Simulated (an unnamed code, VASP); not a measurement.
# One calculation of Sc, two programs

```xyz
1
Lattice="0.0000 2.2024 2.2364 2.2024 0.0000 2.2364 2.2024 2.2024 0.0000" Properties=species:S:1:pos:R:3 pbc="T T T"
Sc    0.0000    0.0000    0.0000
```

Change from the starting cell: strain -0.030 along x and y, -0.015 along z, atoms carried along.

Alike in both runs: task single point; functional PBEsol; k mesh 18 × 18 × 18; occupations gaussian, width 0.15 eV; no spin polarisation.

```csv
,VASP,unnamed code
version,VASP 6.6.1,unnamed code
potentials or method,"VASP PAW PBE potentials, release 64 (Sc_sv)","scalar-relativistic, plane waves, PAW"
plane-wave cutoff (eV),520,420
valence electrons in the cell,11,11
```

The unnamed code gave:

```
gap on the k mesh at the Fermi level (eV)                     : none
pressure (GPa)                                                : 5.2
traceless stress, the component that is largest in VASP (GPa) : -0.33
```

Estimate VASP's values.

gap on the k mesh at the Fermi level (eV): none; pressure (GPa): 5.2; traceless stress, the component that is largest in VASP (GPa): -0.34.

VASP's potentials were made for PBE, not for PBEsol. A gap of «none» marks a metal or a gap that the smearing closes. With one functional, cell and mesh, what is left measures potentials, basis and numerics.

How long it took:

- unnamed code: 5 s of wall time on 1 thread of an Arm Neoverse V1, started by `dft run input.yaml --threads 1 --pin off --max-ram 2560MiB --backend cpu --events-out ev --progress --plain --runs-dir out`.

Each time is that of a single run on a shared host, so it is rough. A time includes anything else that the run computed. The unnamed code was a development build. These times show the scale of the cost.
